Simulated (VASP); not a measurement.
Here is a VASP 6.6.1 calculation.

The input INCAR:

```
SYSTEM = PbS2
  PREC = Accurate
  ENCUT = 500
  EDIFF = 1E-6
  ISMEAR = 0
  SIGMA = 0.05
  LREAL = .False.
  LASPH = .True.
  NELM = 120
  ALGO = Normal
  ISIF = 2
  LWAVE = .False.
  LCHARG = .True.
  GGA = PE
  LELF = .True.
  LVHAR = .True.
  NBANDS = 20
  GGA_COMPAT = .False.
```

File KPOINTS:

```
regular mesh
0
Gamma
  10 10 10
  0 0 0
```

File POSCAR:

```
PbS2
1.0
    0.0000000000      3.3682570636      3.3682570636
    3.3682570636      0.0000000000      3.3682570636
    3.3682570636      3.3682570636      0.0000000000
Pb S
1 2
Direct
    0.0000000000      0.0000000000      0.0000000000
    0.2500000000      0.2500000000      0.2500000000
    0.7500000000      0.7500000000      0.7500000000
```

Potentials or basis: VASP PAW PBE potentials, release 64 (Pb_d, S).

Launch:

```sh
$ cat potpaw_PBE.64/Pb_d/POTCAR potpaw_PBE.64/S/POTCAR > POTCAR
$ mpirun -np 1 vasp_std > vasp.out
```

(1) Estimate the pressure.

(2) Predict the band gap on the k mesh.

## Answers

(1) 0.9 GPa.

(2) zero (bands 13 and 14 overlap by 1.30 eV).

Caveat: spin-orbit coupling is left out, which moves the levels of the heavy elements.

Timing: the PBE single point behind this (3 atoms in its input) took 1.8 min of wall time on one MPI rank of Intel Xeon 8259CL. The host was shared with other jobs.
